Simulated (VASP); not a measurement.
# Rh (Fm-3m) in VASP: single point with r2SCAN+rVV10

Aim: the single point of Rh with r2SCAN+rVV10.

Program: VASP 6.6.1. These are calculated values, not measurements. Logs are shortened: lines on timing, memory, paths and dates and some standing lists are left out, and cuts for length are marked.

## Step 1: The cell of the first run

It takes space group Fm-3m (No. 225, cubic). Conventional cell: a = 3.788 Å, b = 3.788 Å, c = 3.788 Å, α = 90.00°, β = 90.00°, γ = 90.00°. Within 3.5 Å of Rh (site symmetry m-3m) lie 12 Rh at 2.68 Å.

## Step 2: Single point, r2SCAN+rVV10

Input file POSCAR:

```
Rh
1.0
    0.0000000000      1.8938524014      1.8938524014
    1.8938524014      0.0000000000      1.8938524014
    1.8938524014      1.8938524014      0.0000000000
Rh
1
Direct
    0.0000000000      0.0000000000      0.0000000000
```

Input file INCAR.step1:

```
ALGO = Normal
EDIFF = 1E-5
ENCUT = 550
GGA = PE
GGA_COMPAT = F
ISMEAR = 0
LASPH = T
LCHARG = F
LREAL = F
LWAVE = T
NBANDS = 14
NELM = 120
PREC = Accurate
SIGMA = 0.1
```

Input file INCAR.step2:

```
ALGO = Normal
BPARAM = 11.95
CPARAM = 0.0093
EDIFF = 1E-6
ENCUT = 550
GGA_COMPAT = F
ISIF = 2
ISMEAR = 0
ISTART = 1
IVDW_NL = 2
LASPH = T
LCHARG = F
LMIXTAU = T
LREAL = F
LUSE_VDW = T
LWAVE = F
METAGGA = R2SCAN
NBANDS = 14
NELM = 120
PREC = Accurate
SIGMA = 0.1
```

Input file KPOINTS:

```
k-points
0
Gamma
  18 18 18
```

Potentials or basis: VASP PAW PBE potentials, release 64 (Rh_pv).

On the command line:

```bash
$ cat potpaw_PBE.64/Rh_pv/POTCAR > POTCAR
$ cp INCAR.step1 INCAR
$ mpirun -np 1 vasp_std > vasp.out
$ cp INCAR.step2 INCAR
$ mpirun -np 1 vasp_std > vasp.out
```

OUTCAR:

```text
BPARAM = 11.95
   EDIFF = 1E-6
   ENCUT = 550
   ISIF = 2
   ISMEAR = 0
   ISTART = 1
   IVDW_NL = 2
   LASPH = T
   LREAL = F
   METAGGA = R2SCAN
   NELM = 120
   PREC = Accurate

 ion  position               nearest neighbor table
   1  0.000  0.000  0.000-

  LATTYP: Found a face centered cubic cell.
 ALAT       =     3.7877048028

  Lattice vectors:

 A1 = (   0.0000000000,   1.8938524014,   1.8938524014)
 A2 = (   1.8938524014,   0.0000000000,   1.8938524014)
 A3 = (   1.8938524014,   1.8938524014,   0.0000000000)

Analysis of symmetry for initial positions (statically):
=====================================================================
 Subroutine PRICEL returns:
 Original cell was already a primitive cell.

 Routine SETGRP: Setting up the symmetry group for a
 face centered cubic supercell.

 Subroutine GETGRP returns: Found 48 space group operations
 (whereof 48 operations were pure point group operations)
 out of a pool of 48 trial point group operations.

The static configuration has the point symmetry O_h .

Analysis of symmetry for dynamics (positions and initial velocities):
=====================================================================
 Subroutine PRICEL returns:
 Original cell was already a primitive cell.

 Routine SETGRP: Setting up the symmetry group for a
 face centered cubic supercell.

 Subroutine GETGRP returns: Found 48 space group operations
 (whereof 48 operations were pure point group operations)
 out of a pool of 48 trial point group operations.

The dynamic configuration has the point symmetry O_h .

 Subroutine INISYM returns: Found 48 space group operations
 (whereof 48 operations are pure point group operations),
 and found     1 'primitive' translations

----------------------------------------------------------------------------------------

                                     Primitive cell

  volume of cell :      13.5853

  direct lattice vectors                    reciprocal lattice vectors
     0.000000000  1.893852401  1.893852401    -0.264012127  0.264012127  0.264012127
     1.893852401  0.000000000  1.893852401     0.264012127 -0.264012127  0.264012127
     1.893852401  1.893852401  0.000000000     0.264012127  0.264012127 -0.264012127

  length of vectors
     2.678311751  2.678311751  2.678311751     0.457282417  0.457282417  0.457282417

  position of ions in fractional coordinates (direct lattice)
     0.000000000  0.000000000  0.000000000

  ion indices of the primitive-cell ions
   primitive index   ion index
                 1           1

----------------------------------------------------------------------------------------

 KPOINTS: k-points

Automatic generation of k-mesh.
 Grid dimensions read from file:
 generate k-points for:   18   18   18

 Generating k-lattice:

  Cartesian coordinates                     Fractional coordinates (reciprocal lattice)
    -0.014667340  0.014667340  0.014667340     0.055555556  0.000000000  0.000000000
     0.014667340 -0.014667340  0.014667340     0.000000000  0.055555556  0.000000000
     0.014667340  0.014667340 -0.014667340     0.000000000  0.000000000  0.055555556

  Length of vectors
     0.025404579  0.025404579  0.025404579

  Shift w.r.t. Gamma in fractional coordinates (k-lattice)
     0.000000000  0.000000000  0.000000000

 Subroutine IBZKPT returns following result:
 ===========================================

 Found    195 irreducible k-points:

 Following reciprocal coordinates:
            Coordinates               Weight
  0.000000  0.000000  0.000000      1.000000
  0.055556  0.000000  0.000000      8.000000
  0.111111  0.000000  0.000000      8.000000
  0.166667  0.000000  0.000000      8.000000
  0.222222  0.000000  0.000000      8.000000
  0.277778  0.000000  0.000000      8.000000
[... 16 lines left out ...]
 -0.277778  0.055556  0.000000     24.000000
 -0.222222  0.055556  0.000000     24.000000
 [... further k-points ...]
   k-points           NKPTS =    195   k-points in BZ     NKDIM =    195   number of bands    NBANDS=     14
   number of dos      NEDOS =    301   number of ions     NIONS =      1
   total plane-waves  NPLWV =   8000
   dimension x,y,z NGX =    20 NGY =   20 NGZ =   20
   dimension x,y,z NGXF=    40 NGYF=   40 NGZF=   40
   ions per type =               1
   NGX,Y,Z   is equivalent  to a cutoff of  12.41, 12.41, 12.41 a.u.
   NGXF,Y,Z  is equivalent  to a cutoff of  24.83, 24.83, 24.83 a.u.
 SYSTEM =  unknown system
   PREC   = accura    normal or accurate (medium, high low for compatibility)
   ISTART =      1    job   : 0-new  1-cont  2-samecut
   ICHARG =      0    charge: 1-file 2-atom 10-const
   ISPIN  =      1    spin polarized calculation?
   LNONCOLLINEAR =      F non collinear calculations
   LSORBIT =      F    spin-orbit coupling
   LASPH  =      T    aspherical Exc in radial PAW
   ENCUT  =  550.0 eV  40.42 Ry    6.36 a.u.   5.12  5.12  5.12*2*pi/ulx,y,z
   NELM   =    120;   NELMIN=  2; NELMDL=  0     # of ELM steps
   EDIFF  = 0.1E-05   stopping-criterion for ELM
   LREAL  =      F    real-space projection
   EDIFFG = 0.1E-04   stopping-criterion for IOM
   NSW    =      0    number of steps for IOM
   IBRION =     -1    ionic relax: 0-MD 1-quasi-New 2-CG
   NFREE  =      0    steps in history (QN), initial steepest desc. (CG)
   ISIF   =      2    stress and relaxation
   ISYM   =      2    0-nonsym 1-usesym 2-fastsym
   POTIM  = 0.5000    time-step for ionic-motion
   TEBEG  =    0.0;   TEEND  =   0.0 temperature during run
   PSTRESS=    0.0 pullay stress
   NELECT =      15.0000    total number of electrons
   NUPDOWN=      -1.0000    fix difference up-down
   EMIN   =  10.00;   EMAX   =-10.00  energy-range for DOS
   EFERMI =   0.00;   METHOD = LEGACY
   ISMEAR =     0;   SIGMA  =   0.10  broadening in eV -4-tet -1-fermi 0-gaus
   EFERMI_NEDOS =   21; number of points for ismear=-14 and -15
   IALGO  =     38    algorithm
   IMIX   =      4    mixing-type and parameters
     AMIX     =   0.40;   BMIX     =  1.00
     AMIX_MAG =   1.60;   BMIX_MAG =  1.00
  volume/ion in A,a.u.               =      13.59        91.68
  Fermi-wavevector in a.u.,A,eV,Ry     =   1.692060  3.197530 38.954398  2.863067
  Thomas-Fermi vector in A             =   2.773715
   LORBIT       =      0    0 simple, 1 ext, 2 COOP (PROOUT), +10 PAW based schemes
   METAGGA = R2SCAN    functional components
   LHFCALC =     F    Hartree Fock is set to
   AEXX    =    0.0000 exact exchange contribution
   IVDW_NL    =     2    kernel type
   BPARAM     =11.9500
   IVDW    =     0    specifies the selected vdW correction
   LEPSILON=     F    determine dielectric tensor
   LRPA    =     F    only Hartree local field effects (RPA)
 non-spin polarized calculation
 Gauss-broadening in eV      SIGMA  =   0.10
  energy-cutoff  :      550.00
  volume of cell :       13.59
 maximum number of plane-waves:       411
   NGX = 11   NGY = 11   NGZ = 11

 number of electron      15.0000007 magnetization

 Free energy of the ion-electron system (eV)
  ---------------------------------------------------
  ext. energy  EPLUGINS =         0.00000000
  ---------------------------------------------------
  free energy    TOTEN  =       -23.84288522 eV

  energy without entropy =      -23.83626444  energy(sigma->0) =      -23.83957483

 E-fermi :  11.9514     XC(G=0): -15.3293

 val. band max:       11.9501148681   @ k =   0.5000   0.2222   0.1111
 cond. band min:      11.9669828315   @ k =   0.5000   0.3889   0.0000
 fundamental gap:      0.0168679634
 Fermi energy:        11.9513502550

 k-point     1 :       0.0000    0.0000    0.0000
  band No.  band energies     occupation
      1     -35.8689      2.00000
      2     -35.8689      2.00000
      3     -35.8689      2.00000
      4       3.6424      2.00000
      5       8.7072      2.00000
      6       8.7072      2.00000
      7       8.7072      2.00000
      8      10.8527      2.00000
      9      10.8527      2.00000
     10      28.6291      0.00000
     11      29.2807      0.00000
     12      34.4492      0.00000
     13      34.4492      0.00000
     14      34.4492      0.00000

 k-point     2 :       0.0556    0.0000    0.0000
  band No.  band energies     occupation
      1     -35.8945      2.00000
      2     -35.8723      2.00000
      3     -35.8723      2.00000
      4       3.7744      2.00000
      5       8.6478      2.00000
      6       8.7591      2.00000
      7       8.7591      2.00000
      8      10.8236      2.00000
      9      10.8236      2.00000
     10      28.8208      0.00000
     11      29.2808      0.00000
     12      33.7283      0.00000
     13      34.6408      0.00000
     14      34.6408      0.00000

 k-point     3 :       0.1111    0.0000    0.0000
  band No.  band energies     occupation
      1     -35.9681      2.00000
      2     -35.8822      2.00000
      3     -35.8822      2.00000
      4       4.1526      2.00000
      5       8.4997      2.00000
      6       8.8940      2.00000
      7       8.8940      2.00000
      8      10.7618      2.00000
      9      10.7618      2.00000
     10      29.2810      0.00000
     11      29.3331      0.00000
     12      32.2206      0.00000
     13      35.1972      0.00000
     14      35.1972      0.00000

 k-point     4 :       0.1667    0.0000    0.0000
  band No.  band energies     occupation
      1     -36.0799      2.00000
      2     -35.8973      2.00000
      3     -35.8973      2.00000
      4       4.7098      2.00000
      5       8.3592      2.00000
      6       9.0421      2.00000
      7       9.0421      2.00000
      8      10.7475      2.00000
      9      10.7475      2.00000
     10      29.2806      0.00000
     11      29.9208      0.00000
     12      30.5733      0.00000
     13      36.0604      0.00000
     14      36.0604      0.00000

 k-point     5 :       0.2222    0.0000    0.0000
  band No.  band energies     occupation
      1     -36.2155      2.00000
      2     -35.9158      2.00000
      3     -35.9158      2.00000
      4       5.2859      2.00000
      5       8.4150      2.00000
      6       9.0967      2.00000
      7       9.0967      2.00000
      8      10.8950      2.00000
      9      10.8950      2.00000
     10      28.7483      0.00000
     11      29.2828      0.00000
[... 276 lines left out ...]
 k-point    22 :      -0.3333    0.0556    0.0000
  band No.  band energies     occupation
      1     -36.5246      2.00000
      2     -35.9861      2.00000
      3     -35.9533      2.00000
      4       5.7710      2.00000
      5       8.7712      2.00000
      6       8.8804      2.00000
      7       9.9886      2.00000
      8      11.5752      2.00000
      9      12.4690      0.00000
     10      24.5135      0.00000
     11      29.2808      0.00000
     12      29.3207      0.00000
     13      34.8761      0.00000
     14      36.9452      0.00000

 k-point    23 :      -0.2778    0.0556    0.0000
  band No.  band energies     occupation
      1     -36.4027      2.00000
      2     -35.9697      2.00000
      3     -35.9338      2.00000
      4       5.7884      2.00000
      5       8.8572      2.00000
      6       9.0391      2.00000
      7       9.0931      2.00000
      8      11.0743      2.00000
      9      11.8838      1.66087
     10      26.4188      0.00000
     11      29.2814      0.00000
     12      30.0107      0.00000
     13      35.7658      0.00000
     14      38.3008      0.00000

 k-point    24 :      -0.2222    0.0556    0.0000
  band No.  band energies     occupation
      1     -36.2657      2.00000
      2     -35.9495      2.00000
      3     -35.9137      2.00000
      4       5.5500      2.00000
      5       8.3617      2.00000
      6       9.1061      2.00000
      7       9.1601      2.00000
      8      10.6691      2.00000
      9      11.3943      2.00000
     10      28.2428      0.00000
     11      29.2820      0.00000
     12      30.4587      0.00000
     13      36.0201      0.00000
     14      37.9628      0.00000

 [... further k-points ...]

------------------------ aborting loop because EDIFF is reached ----------------------------------------

  FORCE on cell =-STRESS in cart. coord.  units (eV):
  Direction    XX          YY          ZZ          XY          YZ          ZX
  --------------------------------------------------------------------------------------
  -------------------------------------------------------------------------------------
  Total        0.1283578      0.1283578      0.1283578      0.0000000      0.0000000      0.0000000
  in kB       15.1378573     15.1378573     15.1378573      0.0000000      0.0000000      0.0000000
  external PRESSURE =      15.1378573 kB  Pullay stress =       0.0000000 kB

 VOLUME and BASIS-vectors are now :
 -----------------------------------------------------------------------------
  energy-cutoff  :      550.00
  volume of cell :       13.59
      direct lattice vectors                 reciprocal lattice vectors
     0.000000000  1.893852401  1.893852401    -0.264012127  0.264012127  0.264012127
     1.893852401  0.000000000  1.893852401     0.264012127 -0.264012127  0.264012127
     1.893852401  1.893852401  0.000000000     0.264012127  0.264012127 -0.264012127

 POSITION                                       TOTAL-FORCE (eV/Angst)
 -----------------------------------------------------------------------------------
      0.00000      0.00000      0.00000         0.000000     -0.000000      0.000000
 -----------------------------------------------------------------------------------
    total drift:                                0.000000      0.000000      0.000000

  FREE ENERGIE OF THE ION-ELECTRON SYSTEM (eV)
  ---------------------------------------------------
  free  energy   TOTEN  =       -23.8428852197 eV

  energy  without entropy=      -23.8362644351  energy(sigma->0) =      -23.83957483
```

Wall time 85 s (1 thread of Intel Xeon 8481C, shared host); peak memory 0.21 GiB.

What came out:

* Free energy: -23.8429 eV
* Pressure: 1.5 GPa
* Band gap on the k mesh: zero (an odd number of electrons rules out a gap without spin polarisation)

Caveat: an empty level that is flat over the whole mesh can mark a ghost state of the potentials, or a narrow d or f band; the PAW data sets were made with another functional, which shifts forces and pressure a little.
